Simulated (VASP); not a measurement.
# Si20GeH10 in VASP: a series of runs

Runs on Si20GeH10. Level: PBE+D3(BJ). Tasks: single point.

Everything below comes from runs of VASP 6.6.1. Logs are shortened: lines on timing, memory, paths and dates and some standing lists are left out, and cuts for length are marked.

### Step 1. The cell of the first run

The cell holds a slab with vacuum, 31 atoms: a = 7.679 Å, b = 7.679 Å, c = 19.256 Å, α = 90.00°, β = 90.00°, γ = 90.00°.

### Step 2. Single point, PBE+D3(BJ)

The input, INCAR:

```
PREC = Accurate
ENCUT = 410
EDIFF = 1E-6
ISMEAR = -1
SIGMA = 0.02
LREAL = Auto
LASPH = T
NELM = 120
ALGO = Normal
ISIF = 2
LWAVE = F
LCHARG = T
GGA = PE
IVDW = 12
LELF = T
LVHAR = T
NBANDS = 73
GGA_COMPAT = F
NELMDL = -8
```

The input, KPOINTS:

```
Automatic mesh
0
Gamma
  1 1 1
```

The input, POSCAR:

```
Si20GeH10
1.0
    7.6791800000      0.0000000000      0.0000000000
    0.0000000000      7.6791800000      0.0000000000
    0.0000000000      0.0000000000     19.2555000000
H Si Ge
10 20 1
Direct
    0.4093926695      0.0000000000      0.0519332139
    0.0906086327      0.0000000000      0.0519332139
    0.9093939718      0.0000000000      0.0519332139
    0.5906099349      0.0000000000      0.0519332139
    0.4093926695      0.5000013022      0.0519332139
    0.0906086327      0.5000013022      0.0519332139
    0.9093939718      0.5000013022      0.0519332139
    0.5906099349      0.5000013022      0.0519332139
    0.1850848658      0.7512260424      0.5175923762
    0.7397274188      1.0894262148      0.4365246293
    0.2500006511      0.0000000000      0.0968814105
    0.7500019533      0.0000000000      0.0968814105
    0.2500006511      0.5000013022      0.0968814105
    0.7500019533      0.5000013022      0.0968814105
    0.2367700718      0.2611997635      0.1658383319
    0.7601462656      0.2467190507      0.1748020046
    0.2407418500      0.7466682641      0.1665238503
    0.7622037770      0.7514734646      0.1654747994
   -0.0031904448      0.2653278084      0.2450728363
    0.4904820567      0.1975731784      0.2337150425
    0.0082951565      0.7829221349      0.2402326608
    0.5060305918      0.6898262575      0.2264859391
    0.0352641819      0.0282321810      0.3101139934
    0.4881771231     -0.0485338278      0.2999974033
    0.0384416044      0.5787336669      0.3385526213
    0.4917712568      0.4373513839      0.2996130976
    0.2503652734     -0.1031099675      0.3700293423
    0.7576069320      0.0814019205      0.3535613201
    0.2693516756      0.4369737394      0.4062631456
    0.7918423582      0.3850020445      0.3236737556
    0.3635544420      0.7456915973      0.4762795046
```

Potentials or basis: VASP PAW PBE potentials, release 64 (H, Si, Ge_d).

On the command line:

```console
$ cat potpaw_PBE.64/H/POTCAR potpaw_PBE.64/Si/POTCAR potpaw_PBE.64/Ge_d/POTCAR > POTCAR
$ mpirun -np 1 vasp_gam > vasp.out
```

OUTCAR:

```text
PREC = Accurate
   ENCUT = 410
   EDIFF = 1E-6
   ISMEAR = -1
   LREAL = Auto
   LASPH = T
   NELM = 120
   ISIF = 2
   GGA = PE
   IVDW = 12
   NELMDL = -8
 IVDW          = 12

 ion  position               nearest neighbor table
   1  0.409  0.000  0.052-  11 1.50
   2  0.091  0.000  0.052-  11 1.50
   3  0.909  0.000  0.052-  12 1.50
   4  0.591  0.000  0.052-  12 1.50
   5  0.409  0.500  0.052-  13 1.50
   6  0.091  0.500  0.052-  13 1.50
   7  0.909  0.500  0.052-  14 1.50
   8  0.591  0.500  0.052-  14 1.50
   9  0.185  0.751  0.518-  31 1.59
  10  0.740  0.089  0.437-  28 1.60
  11  0.250  0.000  0.097-   1 1.50   2 1.50  17 2.36  15 2.41
  12  0.750  0.000  0.097-   4 1.50   3 1.50  18 2.32  16 2.42
  13  0.250  0.500  0.097-   5 1.50   6 1.50  15 2.27  17 2.32
  14  0.750  0.500  0.097-   8 1.50   7 1.50  18 2.34  16 2.46
  15  0.237  0.261  0.166-  13 2.27  19 2.39  20 2.40  11 2.41
  16  0.760  0.247  0.175-  19 2.27  20 2.39  12 2.42  14 2.46  30 3.07
  17  0.241  0.747  0.167-  21 2.30  13 2.32  11 2.36  22 2.38
  18  0.762  0.751  0.165-  12 2.32  22 2.34  14 2.34  21 2.39
  19  0.997  0.265  0.245-  23 2.23  16 2.27  30 2.37  15 2.39  25 3.02  28 3.12
  20  0.490  0.198  0.234-  26 2.24  24 2.28  16 2.39  15 2.40
  21  0.008  0.783  0.240-  17 2.30  23 2.32  18 2.39  25 2.47
  22  0.506  0.690  0.226-  18 2.34  17 2.38  26 2.40  24 2.46
  23  0.035  0.028  0.310-  19 2.23  27 2.25  21 2.32  28 2.33
  24  0.488  0.951  0.300-  20 2.28  27 2.31  22 2.46  28 2.52
  25  0.038  0.579  0.339-  30 2.43  29 2.46  21 2.47  27 3.00  19 3.02
  26  0.492  0.437  0.300-  20 2.24  30 2.38  22 2.40  29 2.67
  27  0.250  0.897  0.370-  23 2.25  24 2.31  31 2.51  25 3.00
  28  0.758  0.081  0.354-  10 1.60  23 2.33  30 2.42  24 2.52  19 3.12
  29  0.269  0.437  0.406-  25 2.46  26 2.67  31 2.82
  30  0.792  0.385  0.324-  19 2.37  26 2.38  28 2.42  25 2.43  16 3.07
  31  0.364  0.746  0.476-   9 1.59  27 2.51  29 2.82

  LATTYP: Found a simple tetragonal cell.
 ALAT       =     7.6791800000
 C/A-ratio  =     2.5074942898

  Lattice vectors:

 A1 = (   7.6791800000,   0.0000000000,   0.0000000000)
 A2 = (   0.0000000000,   7.6791800000,   0.0000000000)
 A3 = (   0.0000000000,   0.0000000000,  19.2555000000)

Analysis of symmetry for initial positions (statically):
=====================================================================
 Subroutine PRICEL returns:
 Original cell was already a primitive cell.

 Routine SETGRP: Setting up the symmetry group for a
 simple tetragonal supercell.

 Subroutine GETGRP returns: Found  1 space group operations
 (whereof  1 operations were pure point group operations)
 out of a pool of 16 trial point group operations.

The static configuration has the point symmetry C_1 .

Analysis of symmetry for dynamics (positions and initial velocities):
=====================================================================
 Subroutine PRICEL returns:
 Original cell was already a primitive cell.

 Routine SETGRP: Setting up the symmetry group for a
 simple tetragonal supercell.

 Subroutine GETGRP returns: Found  1 space group operations
 (whereof  1 operations were pure point group operations)
 out of a pool of 16 trial point group operations.

The dynamic configuration has the point symmetry C_1 .

 Subroutine INISYM returns: Found  1 space group operations
 (whereof  1 operations are pure point group operations),
 and found     1 'primitive' translations

----------------------------------------------------------------------------------------

                                     Primitive cell

  volume of cell :    1135.4931

  direct lattice vectors                    reciprocal lattice vectors
     7.679180000  0.000000000  0.000000000     0.130222237  0.000000000  0.000000000
     0.000000000  7.679180000  0.000000000     0.000000000  0.130222237  0.000000000
     0.000000000  0.000000000 19.255500000     0.000000000  0.000000000  0.051933214

  length of vectors
     7.679180000  7.679180000 19.255500000     0.130222237  0.130222237  0.051933214

[... 48 lines left out ...]
   TEBEG  =    0.0;   TEEND  =   0.0 temperature during run
   PSTRESS=    0.0 pullay stress
   NELECT =     104.0000    total number of electrons
   NUPDOWN=      -1.0000    fix difference up-down
   EMIN   =  10.00;   EMAX   =-10.00  energy-range for DOS
   EFERMI =   0.00;   METHOD = LEGACY
   ISMEAR =    -1;   SIGMA  =   0.02  broadening in eV -4-tet -1-fermi 0-gaus
   EFERMI_NEDOS =   21; number of points for ismear=-14 and -15
   IALGO  =     38    algorithm
   IMIX   =      4    mixing-type and parameters
     AMIX     =   0.40;   BMIX     =  1.00
     AMIX_MAG =   1.60;   BMIX_MAG =  1.00
  volume/ion in A,a.u.               =      36.63       247.18
  Fermi-wavevector in a.u.,A,eV,Ry     =   0.737946  1.394515  7.409242  0.544564
  Thomas-Fermi vector in A             =   1.831750
   LORBIT       =      0    0 simple, 1 ext, 2 COOP (PROOUT), +10 PAW based schemes
   GGA     = PE    functional components
   LHFCALC =     F    Hartree Fock is set to
   AEXX    =    0.0000 exact exchange contribution
   IVDW    =    12    specifies the selected vdW correction
   LEPSILON=     F    determine dielectric tensor
   LRPA    =     F    only Hartree local field effects (RPA)
 non-spin polarized calculation
  energy-cutoff  :      410.00
  volume of cell :     1135.49
 maximum number of plane-waves:     10696
 NGX is ok and might be reduce to    50

 number of electron     104.0000027 magnetization

 Free energy of the ion-electron system (eV)
  ---------------------------------------------------
  ext. energy  EPLUGINS =         0.00000000
  ---------------------------------------------------
  free energy    TOTEN  =      -131.26167027 eV

  energy without entropy =     -131.26167027  energy(sigma->0) =     -131.26167027

 E-fermi :  -0.4892     XC(G=0):  -4.6522

 val. band max:       -0.9186187819   @ k =   0.0000   0.0000   0.0000
 cond. band min:      -0.0606391466   @ k =   0.0000   0.0000   0.0000
 fundamental gap:      0.8579796354
 Fermi energy:        -0.4892201995

 k-point     1 :       0.0000    0.0000    0.0000
  band No.  band energies     occupation
      1     -24.4077      2.00000
      2     -24.3986      2.00000
      3     -24.2916      2.00000
      4     -24.2720      2.00000
      5     -24.2523      2.00000
      6     -12.5006      2.00000
[... 56 lines left out ...]
     63       1.8292      0.00000
     64       1.9102      0.00000
 [bands above 64 left out]

------------------------ aborting loop because EDIFF is reached ----------------------------------------

 Edisp (eV)   -5.36333

 E8    (eV) :    -2.2220

  FORCE on cell =-STRESS in cart. coord.  units (eV):
  Direction    XX          YY          ZZ          XY          YZ          ZX
  --------------------------------------------------------------------------------------
  -------------------------------------------------------------------------------------
  Total      17.38916     4.43121    -5.80647    -2.16651     0.56368     1.19909
  in kB      24.53605     6.25243    -8.19291    -3.05694     0.79535     1.69191
  external pressure =        7.53 kB  Pullay stress =        0.00 kB

 VOLUME and BASIS-vectors are now :
 -----------------------------------------------------------------------------
  energy-cutoff  :      410.00
  volume of cell :     1135.49
      direct lattice vectors                 reciprocal lattice vectors
     7.679180000  0.000000000  0.000000000     0.130222237  0.000000000  0.000000000
     0.000000000  7.679180000  0.000000000     0.000000000  0.130222237  0.000000000
     0.000000000  0.000000000 19.255500000     0.000000000  0.000000000  0.051933214

 POSITION                                       TOTAL-FORCE (eV/Angst)
 -----------------------------------------------------------------------------------
      3.14380      0.00000      1.00000        -0.861470      0.101507      0.244179
      0.69580      0.00000      1.00000         0.958029     -0.160781     -0.014297
      6.98340      0.00000      1.00000        -0.873228     -0.094702      0.035493
      4.53540      0.00000      1.00000         0.915283      0.083042      0.156903
      3.14380      3.83960      1.00000        -0.901987      0.078005      0.188153
      0.69580      3.83960      1.00000         0.913067     -0.124901     -0.028410
[... 23 lines left out ...]
      6.08070      2.95650      6.23250        -0.565187      0.660184      0.231447
      2.79180      5.72630      9.17100        -0.191107     -0.166144     -0.685527
 -----------------------------------------------------------------------------------
    total drift:                               -0.001218      0.002993      0.000297

  FREE ENERGIE OF THE ION-ELECTRON SYSTEM (eV)
  ---------------------------------------------------
  free  energy   TOTEN  =      -136.6249996762 eV

  energy  without entropy=     -136.6249996753  energy(sigma->0) =     -136.62499968
```

Wall time 3.6 min (1 thread of Intel Xeon (Emerald Rapids), shared host); peak memory 0.73 GiB.

What came out:

```yaml
Free_energy: -136.6250 eV
Largest_force: 2.377 eV/Å
Band_gap_on_the_k_mesh: 0.86 eV
Dispersion_energy_per_atom: -0.173 eV
```

Forces on the atoms (eV/Å):
```
H   -0.861  0.102  0.244
H    0.958 -0.161 -0.014
H   -0.873 -0.095  0.035
H    0.915  0.083  0.157
H   -0.902  0.078  0.188
H    0.913 -0.125 -0.028
H   -0.904 -0.313  0.025
H    0.893 -0.056  0.263
H   -0.234 -0.031  0.067
H    0.094 -0.229 -1.200
Si  -0.655  0.398  0.250
Si   0.331  0.492  0.260
Si  -0.378  0.549 -0.426
Si   0.645 -0.251  0.593
Si   0.249 -1.018  0.095
Si  -1.764 -0.644 -1.457
Si   1.126  0.148 -0.152
Si  -0.351 -0.474  0.118
Si   0.991  0.956 -0.917
Si  -0.250  0.216 -1.055
Si  -0.441 -0.751  0.036
Si  -0.234  1.040  0.693
Si  -1.124 -0.642  0.118
Si   0.930 -0.755 -0.404
Si   0.094 -1.048  0.020
Si   0.650  1.291  0.532
Si   0.905  0.111  1.389
Si  -0.404 -0.200  1.860
Si   0.437  0.834 -0.837
Si  -0.565  0.660  0.231
Ge  -0.191 -0.166 -0.686
```

Caveat: the k points lie up to 0.82 Å⁻¹ apart, too coarse for converged energies, forces and pressures; the atoms stand as in a frame of molecular dynamics; there is no dipole correction, which matters where the two faces differ.

### Step 3. Single point, PBE+D3(BJ)

Edit INCAR of step 2 so:

```diff
@@ -11,7 +11,5 @@
 LWAVE = F
-LCHARG = T
+LCHARG = F
 GGA = PE
 IVDW = 12
-LELF = T
-LVHAR = T
 NBANDS = 73
```

KPOINTS is that of step 2.

The input, POSCAR:

```
Si20GeH10
1.0
    7.6791800000      0.0000000000      0.0000000000
    0.0000000000      7.6791800000      0.0000000000
    0.0000000000      0.0000000000     19.2555000000
H Si Ge
10 20 1
Direct
    0.4093926695      0.0000000000      0.0519332139
    0.0906086327      0.0000000000      0.0519332139
    0.9093939718      0.0000000000      0.0519332139
    0.5906099349      0.0000000000      0.0519332139
    0.4093926695      0.5000013022      0.0519332139
    0.0906086327      0.5000013022      0.0519332139
    0.9093939718      0.5000013022      0.0519332139
    0.5906099349      0.5000013022      0.0519332139
    0.2455079839      0.7743535117      0.5076835190
    0.7614745324      1.0581598556      0.4412193919
    0.2500006511      0.0000000000      0.0968814105
    0.7500019533      0.0000000000      0.0968814105
    0.2500006511      0.5000013022      0.0968814105
    0.7500019533      0.5000013022      0.0968814105
    0.2260397595      0.2606398079      0.1684817325
    0.7288017731      0.2450782505      0.1656409857
    0.2770998987      0.7498326644      0.1673703617
    0.7844978240      0.7543123094      0.1658331386
   -0.0120455569      0.2238910925      0.2344628807
    0.4765873440      0.2852778552      0.2268702449
    0.0291828034      0.7455743973      0.2391732232
    0.5368672176      0.7889774689      0.2306094363
    0.0200151579     -0.0115246680      0.3059333697
    0.5103149034      0.0436765384      0.2970943367
    0.0784849424      0.4907425012      0.3036275350
    0.5518297527      0.5256941496      0.2883228169
    0.2693126089      0.0087248899      0.3707616006
    0.7772574676      0.0967681445      0.3666900366
    0.3199039481      0.5609192648      0.3723663369
    0.8126779161      0.3946124456      0.3331256005
    0.4090931584      0.7833258239      0.4571525019
```

Potentials or basis: VASP PAW PBE potentials, release 64 (H, Si, Ge_d).

On the command line:

```console
$ cat potpaw_PBE.64/H/POTCAR potpaw_PBE.64/Si/POTCAR potpaw_PBE.64/Ge_d/POTCAR > POTCAR
$ mpirun -np 1 vasp_gam > vasp.out
```

Run time: 3.5 min. Hardware: 1 thread of Intel Xeon (Emerald Rapids), shared host; peak memory 0.71 GiB.

It converged, with:

- Free energy: -137.9730 eV
- Largest force: 1.400 eV/Å
- Dispersion energy per atom: -0.175 eV

Forces on the atoms (eV/Å):
```
H   -0.807  0.329  0.078
H    0.829 -0.101  0.154
H   -0.904  0.428 -0.098
H    0.778 -0.245  0.120
H   -0.884 -0.299  0.144
H    0.857  0.332  0.090
H   -0.913 -0.156 -0.025
H    0.891  0.154  0.161
H    0.007  0.010  0.081
H   -0.096  0.011  0.423
Si  -0.020  0.143  0.428
Si   0.573 -0.223 -0.344
Si  -0.106  0.475 -0.110
Si   0.432 -0.115  0.125
Si   0.239 -0.432 -1.310
Si   0.525  0.616 -0.540
Si  -0.167  0.410 -0.016
Si  -0.346 -0.307 -0.372
Si  -1.153  0.786  0.029
Si   0.544 -0.490  0.362
Si   0.044 -0.613 -0.706
Si   0.155 -0.276 -0.018
Si  -0.017 -0.098  0.666
Si   0.206 -0.215  0.668
Si  -0.053  0.368  0.285
Si  -0.320  0.413  0.791
Si   0.906 -0.588  0.515
Si  -0.754  0.052 -1.143
Si   0.554 -0.253 -0.166
Si  -0.422 -0.203 -0.068
Ge  -0.575  0.086 -0.203
```

Levels at points of the mesh, in eV from the Fermi level:
```
           k point  band 49  band 50  band 51  band 52  band 53  band 54  band 55  band 56
(0.00, 0.00, 0.00)    -1.11    -0.98    -0.82    -0.29     0.29     0.61     0.91     1.21
```

Caveat: the k points lie up to 0.82 Å⁻¹ apart, too coarse for converged energies, forces and pressures; the atoms stand as in a frame of molecular dynamics; there is no dipole correction, which matters where the two faces differ.

### Step 4. Single point, PBE+D3(BJ)

The input, INCAR:

```
  PREC = Accurate
  ENCUT = 410
  EDIFF = 1E-6
  ISMEAR = -1
  SIGMA = 0.02
  LREAL = Auto
  LASPH = T
  NELM = 120
  ALGO = Normal
  ISIF = 2
  LWAVE = F
  LCHARG = F
  GGA = PE
  IVDW = 12
  NBANDS = 73
  GGA_COMPAT = F
  NELMDL = -8
```

The input, KPOINTS:

```
regular mesh
0
Gamma
  1 1 1
```

The input, POSCAR:

```
Si20GeH10
1.0
    7.6791800000      0.0000000000      0.0000000000
    0.0000000000      7.6791800000      0.0000000000
    0.0000000000      0.0000000000     19.2555000000
H Si Ge
10 20 1
Direct
    0.4093926695      0.0000000000      0.0519332139
    0.0906086327      0.0000000000      0.0519332139
    0.9093939718      0.0000000000      0.0519332139
    0.5906099349      0.0000000000      0.0519332139
    0.4093926695      0.5000013022      0.0519332139
    0.0906086327      0.5000013022      0.0519332139
    0.9093939718      0.5000013022      0.0519332139
    0.5906099349      0.5000013022      0.0519332139
    0.2529697181      0.7991868924      0.5135052323
    0.7414854190      1.1050659055      0.4521669133
    0.2500006511      0.0000000000      0.0968814105
    0.7500019533      0.0000000000      0.0968814105
    0.2500006511      0.5000013022      0.0968814105
    0.7500019533      0.5000013022      0.0968814105
    0.2237738925      0.2461070062      0.1620004674
    0.7285934175      0.2508210512      0.1671730155
    0.2753679429      0.7476709753      0.1625561528
    0.7798749346      0.7520594647      0.1601360650
   -0.0193119578      0.2046572681      0.2319389265
    0.4775379663      0.2790532322      0.2294201657
    0.0194942689      0.7416937746      0.2296382852
    0.5351222396      0.8108157381      0.2267040586
    0.0196765801     -0.0368008043      0.3102438264
    0.5228422826      0.0458512497      0.3066396614
    0.0609570293      0.4983344576      0.3051128249
    0.5560749976      0.5472459299      0.2871802862
    0.2715914981      0.0223852026      0.3798083664
    0.7814636459      0.0806075649      0.3744644387
    0.3242533708      0.5471157077      0.3703305549
    0.8096176936      0.3823715553      0.3323206357
    0.4004333796      0.7842764462      0.4481265093
```

On the command line:

```console
$ cat potpaw_PBE.64/H/POTCAR potpaw_PBE.64/Si/POTCAR potpaw_PBE.64/Ge_d/POTCAR > POTCAR
$ mpirun -np 1 vasp_gam > vasp.out
```

Run time: 4.4 min. Hardware: 1 thread of Intel Xeon 8481C, shared host; peak memory 0.69 GiB.

It converged, with:

| Quantity | Value |
| --- | --- |
| Free energy | -137.2829 eV |
| Largest force | 1.543 eV/Å |
| Band gap on the k mesh | 0.99 eV |
| Dispersion energy per atom | -0.175 eV |

Forces in eV/Å, atoms in the order of the input:
```
H   -0.812  0.286  0.071
H    0.803 -0.150  0.045
H   -0.867  0.449 -0.147
H    0.835 -0.295  0.048
H   -0.913 -0.282  0.144
H    0.855  0.403  0.116
H   -0.905 -0.158 -0.006
H    0.918  0.114  0.136
H    0.681 -0.287 -0.739
H    0.292 -0.407 -0.571
Si  -0.055 -0.582 -0.630
Si   0.410  0.600 -0.594
Si  -0.017 -0.446 -0.472
Si   0.238 -0.410 -0.266
Si   0.451  0.727  0.752
Si   0.275 -0.347 -0.658
Si   0.037  0.963  0.836
Si  -0.843  0.072  0.092
Si  -0.353  0.521  0.342
Si  -0.002  0.562  0.340
Si   0.638 -0.635  0.614
Si   0.140 -0.881  0.343
Si   0.512  1.083  0.378
Si  -0.668 -0.031 -0.212
Si   1.089  0.160 -0.046
Si  -0.454 -1.233  0.251
Si   0.208 -0.331 -0.659
Si  -0.730  0.787 -0.518
Si  -0.185 -0.057 -0.216
Si  -0.883 -0.140 -0.151
Ge  -0.697 -0.056  1.376
```

Levels at points of the mesh, in eV from the valence-band top:
| k point | band 48 | band 49 | band 50 | band 51 | band 52 | band 53 | band 54 | band 55 | band 56 | band 57 |
| --- | --- | --- | --- | --- | --- | --- | --- | --- | --- | --- |
| (0.00, 0.00, 0.00) | -0.84 | -0.55 | -0.50 | -0.19 | 0.00 | 0.99 | 1.06 | 1.28 | 1.45 | 1.64 |

Caveat: the k points lie up to 0.82 Å⁻¹ apart, too coarse for converged energies, forces and pressures; there is no dipole correction, which matters where the two faces differ.

### Step 5. Overview

| cell | gap on the mesh (eV) | largest force (eV/Å) |
| --- | --- | --- |
| as given, atomic positions A | 0.86 | 2.38 |
| as given, atomic positions B | - | 1.40 |
| as given, atomic positions C | 0.99 | 1.54 |

Alike in all rows: task single point; level PBE+D3(BJ); potentials or basis VASP PAW PBE potentials, release 64 (H, Si, Ge_d); no spin polarisation; k mesh 1 × 1 × 1; cutoff (eV) 410; smearing fermi-dirac 0.02 eV.

Caveats: all runs use coarse meshes; there is no dipole correction, which matters where the two faces differ; the atoms stand as in a frame of molecular dynamics (at least some runs).

Total energies depend on the potentials used, so only differences within one code and one set of settings carry meaning.
